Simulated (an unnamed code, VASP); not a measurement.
# ZnSb2C in VASP and in the unnamed code

```
CELL_PARAMETERS angstrom
3.92554 0.00000 0.00000
0.00000 3.92554 0.00000
0.00000 0.00000 11.68247
ATOMIC_POSITIONS crystal
Zn 0.50000 0.00000 0.85573
Zn 0.00000 0.50000 0.14427
Sb 0.50000 0.50000 0.00000
Sb 0.00000 0.00000 0.29522
Sb 0.50000 0.50000 0.50000
Sb 0.00000 0.00000 0.70478
C 0.50000 0.00000 0.40118
C 0.00000 0.50000 0.59882
```

Alike in both runs: task single point; functional r2SCAN; k mesh 6 × 6 × 2; occupations fermi-dirac, width 0.02 eV; no spin polarisation.

```csv
,VASP,unnamed code
version,VASP 6.6.1,unnamed code
potentials or method,"VASP PAW PBE potentials, release 64 (Zn, Sb, C)","plane waves, PAW"
plane-wave cutoff (eV),520,500
valence electrons in the cell,52,92
```

The unnamed code gave:

- pressure (GPa): -2.0
- rms of the force components (eV/Å): 0.025

Question: What did VASP give for the same quantities?

Answer: Pressure (GPa): -1.9; rms of the force components (eV/Å): 0.023.

VASP's potentials were made for PBE, not for r2SCAN. VASP's potentials hold 52 valence electrons a cell and the unnamed code's 92, so a difference there can come from the potentials and not from the codes.

Spin-orbit coupling is off throughout.

Run times:

- unnamed code: 23 s of wall time on 2 threads of an Arm Neoverse V1, started by `dft run input.yaml --threads 2 --pin off --max-ram 3686MiB --backend cpu --events-out ev --progress --plain --runs-dir out`.

Each time is that of a single run on a host shared with other jobs, which can slow it. A run may also have computed things that aren't shown. The unnamed code was a development build. These times show the scale of the cost.
